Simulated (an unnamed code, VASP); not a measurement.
**One calculation of Be3ZnSe4, two programs**

```
Be Zn Se
1.0
     5.32695    0.00078    0.00209
     0.00076    5.32661   -0.00060
     0.00181   -0.00065    5.31215
Be Zn Se
3 1 4
Direct
  0.50001 0.99971 0.99960
  0.00009 0.00021 0.49995
  0.99982 0.50055 0.00033
  0.49991 0.49930 0.50005
  0.76301 0.23736 0.76287
  0.76253 0.76278 0.23757
  0.23728 0.23725 0.23699
  0.23734 0.76283 0.76265
```

Change from the starting cell: cell x1, atoms moved at random (sigma 0.1 Å) and cell strained at random (1.5 %), then relaxed without symmetry.

Alike in both runs: functional PBE; k mesh 4 × 4 × 4; occupations gaussian, width 0.1 eV; no spin polarisation.

The unnamed code relaxed the structure, and its values are those at the end. VASP's run is a single point on that final structure, the one shown.

```csv
,VASP,unnamed code
version,VASP 6.6.1,unnamed code
potentials or method,"VASP PAW PBE potentials, release 64 (Be, Zn, Se)","scalar-relativistic, plane waves, PAW"
plane-wave cutoff (eV),520,420
valence electrons in the cell,42,82
```

The unnamed code gave:

| Item | Value |
| --- | --- |
| gap on the k mesh at the Fermi level (eV) | 2.74 |
| least direct gap on the mesh (eV) | 2.74 |
| pressure (GPa) | -0.1 |
| rms of the force components (eV/Å) | 0.005 |

Which values does VASP return?

gap on the k mesh at the Fermi level (eV): 2.73; least direct gap on the mesh (eV): 2.73; pressure (GPa): 0.1; rms of the force components (eV/Å): 0.009.

VASP's potentials hold 42 valence electrons a cell and the unnamed code's 82, so a difference there can come from the potentials and not from the codes.

Time and hardware:

- unnamed code: 56 s of wall time on 1 thread of an Intel Xeon 6975P-C (Granite Rapids), started by `dft run input.yaml --threads 1 --pin off --max-ram 2560MiB --backend cpu --events-out ev --progress --plain --runs-dir out`.

Each run was timed once on a host shared with other jobs, which can slow it. The unnamed code's time covers its whole relaxation, of 4 steps. The unnamed code was a development build. These times show the scale of the cost.
